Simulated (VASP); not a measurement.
# CaO (Fm-3m) in VASP: elastic constants with PBE

Aim: the elastic constants of CaO with PBE.

Everything below comes from runs of VASP 6.6.1. Logs are shortened: lines on timing, memory, paths and dates and some standing lists are left out, and cuts for length are marked.

### Step 1. The cell of the first run

Symmetry: Fm-3m, No. 225, cubic system. Conventional cell: a = 4.831 Å, b = 4.831 Å, c = 4.831 Å, α = 90.00°, β = 90.00°, γ = 90.00°. Within 3.2 Å of Ca (site symmetry m-3m) lie 6 O at 2.42 Å. O (site symmetry m-3m) has 6 Ca at 2.42 Å within 3.2 Å.

### Step 2. Elastic constants, PBE

The input, INCAR:

```
PREC = Accurate
ENCUT = 600
EDIFF = 1E-8
ISMEAR = 0
SIGMA = 0.01
LREAL = False
LASPH = True
NELM = 120
ALGO = Normal
ISIF = 3
LWAVE = False
LCHARG = True
GGA = PE
IBRION = 6
NFREE = 2
POTIM = 0.015
NSW = 1
GGA_COMPAT = False
```

The input, KPOINTS:

```
regular mesh
0
Gamma
  8 8 8
```

The input, POSCAR:

```
CaO
1.0
    0.0000000000      2.4153998645      2.4153998645
    2.4153998645      0.0000000000      2.4153998645
    2.4153998645      2.4153998645      0.0000000000
Ca O
1 1
Direct
    0.0000000000      0.0000000000      0.0000000000
    0.5000000000      0.5000000000      0.5000000000
```

Potentials or basis: VASP PAW PBE potentials, release 64 (Ca_sv, O).

The run is started by

```
$ cat potpaw_PBE.64/Ca_sv/POTCAR potpaw_PBE.64/O/POTCAR > POTCAR
$ mpirun -np 1 vasp_std > vasp.out
```

OUTCAR:

```text
PREC = Accurate
   ENCUT = 600
   EDIFF = 1E-8
   ISMEAR = 0
   LREAL = False
   LASPH = True
   NELM = 120
   ISIF = 3
   GGA = PE
   IBRION = 6
   NFREE = 2
   POTIM = 0.015
   NSW = 1

 ion  position               nearest neighbor table
   1  0.000  0.000  0.000-   2 2.42   2 2.42   2 2.42   2 2.42   2 2.42   2 2.42
   2  0.500  0.500  0.500-   1 2.42   1 2.42   1 2.42   1 2.42   1 2.42   1 2.42

  LATTYP: Found a face centered cubic cell.
 ALAT       =     4.8307997290

  Lattice vectors:

 A1 = (   0.0000000000,   2.4153998645,   2.4153998645)
 A2 = (   2.4153998645,   0.0000000000,   2.4153998645)
 A3 = (   2.4153998645,   2.4153998645,   0.0000000000)

Analysis of symmetry for initial positions (statically):
=====================================================================
 Subroutine PRICEL returns:
 Original cell was already a primitive cell.

 Routine SETGRP: Setting up the symmetry group for a
 face centered cubic supercell.

 Subroutine GETGRP returns: Found 48 space group operations
 (whereof 48 operations were pure point group operations)
 out of a pool of 48 trial point group operations.

The static configuration has the point symmetry O_h .

Analysis of symmetry for dynamics (positions and initial velocities):
=====================================================================
 Subroutine PRICEL returns:
 Original cell was already a primitive cell.

 Routine SETGRP: Setting up the symmetry group for a
 face centered cubic supercell.

 Subroutine GETGRP returns: Found 48 space group operations
 (whereof 48 operations were pure point group operations)
 out of a pool of 48 trial point group operations.

The dynamic configuration has the point symmetry O_h .

 Subroutine INISYM returns: Found 48 space group operations
 (whereof 48 operations are pure point group operations),
 and found     1 'primitive' translations

----------------------------------------------------------------------------------------

                                     Primitive cell

  volume of cell :      28.1836

  direct lattice vectors                    reciprocal lattice vectors
     0.000000000  2.415399864  2.415399864    -0.207005063  0.207005063  0.207005063
     2.415399864  0.000000000  2.415399864     0.207005063 -0.207005063  0.207005063
     2.415399864  2.415399864  0.000000000     0.207005063  0.207005063 -0.207005063

  length of vectors
     3.415891247  3.415891247  3.415891247     0.358543286  0.358543286  0.358543286

  position of ions in fractional coordinates (direct lattice)
     0.000000000  0.000000000  0.000000000
     0.500000000  0.500000000  0.500000000

  ion indices of the primitive-cell ions
   primitive index   ion index
                 1           1
                 2           2

----------------------------------------------------------------------------------------

 KPOINTS: regular mesh

Automatic generation of k-mesh.
 Grid dimensions read from file:
 generate k-points for:    8    8    8

 Generating k-lattice:

  Cartesian coordinates                     Fractional coordinates (reciprocal lattice)
    -0.025875633  0.025875633  0.025875633     0.125000000  0.000000000  0.000000000
[... 111 lines left out ...]

  FORCE on cell =-STRESS in cart. coord.  units (eV):
  Direction    XX          YY          ZZ          XY          YZ          ZX
  --------------------------------------------------------------------------------------
  -------------------------------------------------------------------------------------
  Total        0.0801753      0.0801753      0.0801753     -0.0000000     -0.0000000      0.0000000
  in kB        4.5577886      4.5577886      4.5577886     -0.0000000     -0.0000000      0.0000000
  external PRESSURE =       4.5577886 kB  Pullay stress =       0.0000000 kB
[... 89 lines left out ...]
  FREE ENERGIE OF THE ION-ELECTRON SYSTEM (eV)
  ---------------------------------------------------
  free  energy   TOTEN  =       -12.8020126882 eV

  energy  without entropy=      -12.8020126882  energy(sigma->0) =      -12.80201269

[... ionic steps 4 to 14 ...]

--------------------------------------- Ionic step       15  -------------------------------------------

 number of electron      15.9999999 magnetization

------------------------ aborting loop because EDIFF is reached ----------------------------------------
[... 67 lines left out ...]
--------------------------------------- Ionic step       17  -------------------------------------------

 number of electron      16.0000000 magnetization

 Free energy of the ion-electron system (eV)
  ---------------------------------------------------
  ext. energy  EPLUGINS =         0.00000000
  ---------------------------------------------------
  free energy    TOTEN  =       -12.80725787 eV

  energy without entropy =      -12.80725787  energy(sigma->0) =      -12.80725787

 E-fermi :   2.3482     XC(G=0): -10.4016

 val. band max:        2.2619319800   @ k =   0.0000   0.0000   0.0000
 cond. band min:       5.9034951747   @ k =   0.0000   0.5000   0.5000
 fundamental gap:      3.6415631947
 Fermi energy:         2.3481799672

 k-point     1 :       0.0000    0.0000    0.0000
  band No.  band energies     occupation
      1     -35.4351      2.00000
      2     -16.2103      2.00000
      3     -16.2100      2.00000
      4     -16.2100      2.00000
      5     -13.2405      2.00000
      6       2.2619      2.00000
      7       2.2619      2.00000
      8       2.2619      2.00000
      9       6.8544      0.00000
     10       8.4518      0.00000
     11       8.4527      0.00000
     12       8.4527      0.00000
[... 331 lines left out ...]
 k-point    24 :      -0.3750    0.2500    0.1250
  band No.  band energies     occupation
      1     -35.3242      2.00000
      2     -17.0443      2.00000
      3     -16.4370      2.00000
      4     -16.3293      2.00000
      5     -12.3687      2.00000
      6       0.2358      2.00000
      7       1.1493      2.00000
      8       1.2282      2.00000
      9       8.9504      0.00000
     10       9.0323      0.00000
     11      10.9306      0.00000
     12      11.0876      0.00000

 [... further k-points ...]

------------------------ aborting loop because EDIFF is reached ----------------------------------------

  FORCE on cell =-STRESS in cart. coord.  units (eV):
  Direction    XX          YY          ZZ          XY          YZ          ZX
  --------------------------------------------------------------------------------------
  -------------------------------------------------------------------------------------
  Total        0.0855399      0.0797882      0.0797882      0.0000000      0.0000000      0.0000000
  in kB        4.8627542      4.5357789      4.5357789      0.0000000      0.0000000      0.0000000
  external PRESSURE =       4.6447707 kB  Pullay stress =       0.0000000 kB
[... 17 lines left out ...]
  FREE ENERGIE OF THE ION-ELECTRON SYSTEM (eV)
  ---------------------------------------------------
  free  energy   TOTEN  =       -12.8072578749 eV

  energy  without entropy=      -12.8072578749  energy(sigma->0) =      -12.80725787

 INTERNAL STRAIN TENSORS FROM STRAINED CELLS
 ============================================

 INTERNAL STRAIN TENSOR FOR ION    1 for displacements in x,y,z  (eV/Angst):
          X           Y           Z          XY          YZ          ZX
  --------------------------------------------------------------------------------
  x    -0.00000     0.00000     0.00000     0.00000     0.00000     0.00000
  y     0.00000    -0.00000     0.00000     0.00000     0.00000     0.00000
  z    -0.00000     0.00000     0.00000     0.00000     0.00000     0.00000

 INTERNAL STRAIN TENSORS FROM DISPLACED ATOMS
 ============================================

 INTERNAL STRAIN TENSOR FOR ION    1 for displacements in x,y,z  (eV/Angst):
          X           Y           Z          XY          YZ          ZX
  --------------------------------------------------------------------------------
  x     0.00000     0.00000     0.00000     0.00000     0.00000     0.00000
  y     0.00000     0.00000     0.00000     0.00000     0.00000     0.00000
  z     0.00000     0.00000     0.00000     0.00000     0.00000     0.00000

 INTERNAL STRAIN TENSOR FOR ION    2 for displacements in x,y,z  (eV/Angst):
          X           Y           Z          XY          YZ          ZX
  --------------------------------------------------------------------------------
  x     0.00000     0.00000     0.00000     0.00000     0.00000     0.00000
  y     0.00000     0.00000     0.00000     0.00000     0.00000     0.00000
  z     0.00000     0.00000     0.00000     0.00000     0.00000     0.00000

 Eigenvectors and eigenvalues of the dynamical matrix
 ----------------------------------------------------

   1 f  =    7.852786 THz    49.340509 2PiTHz  261.940742 cm-1    32.476498 meV
             X         Y         Z           dx          dy          dz
      0.000000  0.000000  0.000000     0.534187    0.000000    0.000000
      2.415400  2.415400  2.415400    -0.845366    0.000000    0.000000
[... 21 lines left out ...]
   6 f/i=    0.000340 THz     0.002135 2PiTHz    0.011336 cm-1     0.001406 meV
             X         Y         Z           dx          dy          dz
      0.000000  0.000000  0.000000    -0.786486   -0.236770    0.200060
      2.415400  2.415400  2.415400    -0.496981   -0.149615    0.126418

--------------------------------------------------------------------------------------------------------

 ELASTIC MODULI CONTR FROM IONIC RELAXATION (kBar)
 Direction    XX          YY          ZZ          XY          YZ          ZX
 --------------------------------------------------------------------------------
 XX           0.0000      0.0000      0.0000      0.0000      0.0000      0.0000
 YY           0.0000      0.0000      0.0000      0.0000      0.0000      0.0000
 ZZ           0.0000      0.0000      0.0000      0.0000      0.0000      0.0000
 XY           0.0000      0.0000      0.0000      0.0000      0.0000      0.0000
 YZ           0.0000      0.0000      0.0000      0.0000      0.0000      0.0000
 ZX           0.0000      0.0000      0.0000      0.0000      0.0000      0.0000
 --------------------------------------------------------------------------------

 TOTAL ELASTIC MODULI (kBar)
 Direction    XX          YY          ZZ          XY          YZ          ZX
 --------------------------------------------------------------------------------
 XX        2071.5572    568.0511    568.0511      0.0000     -0.0000      0.0000
 YY         568.0511   2071.5572    568.0511      0.0000      0.0000     -0.0000
 ZZ         568.0511    568.0511   2071.5572     -0.0000      0.0000      0.0000
 XY           0.0000      0.0000     -0.0000    751.2502      0.0000      0.0000
 YZ          -0.0000      0.0000      0.0000      0.0000    751.2502      0.0000
 ZX           0.0000     -0.0000      0.0000      0.0000      0.0000    751.2502
 --------------------------------------------------------------------------------
```

It took 6.4 min on 1 thread of Intel Xeon 8481C, shared host; peak memory 0.27 GiB.

What came out:

* Elastic constants C11, C12, C44: 207, 57, 75 GPa
* Voigt bulk modulus: 107 GPa
* Highest phonon frequency at Γ, LO-TO splitting left out: 262 cm⁻¹

Phonon frequencies in cm⁻¹ (negative: imaginary):
```tsv
q point	frequencies
(0.000, 0.000, 0.000)	0 0 0 262 262 262
```

Elastic tensor in Voigt notation (GPa, in the Cartesian axes of the cell as first typed):
```
207  57  57   0   0   0
 57 207  57   0   0   0
 57  57 207   0   0   0
  0   0   0  75   0   0
  0   0   0   0  75   0
  0   0   0   0   0  75
```

Clamped-ion elastic tensor (GPa):
```
207  57  57   0   0   0
 57 207  57   0   0   0
 57  57 207   0   0   0
  0   0   0  75   0   0
  0   0   0   0  75   0
  0   0   0   0   0  75
```
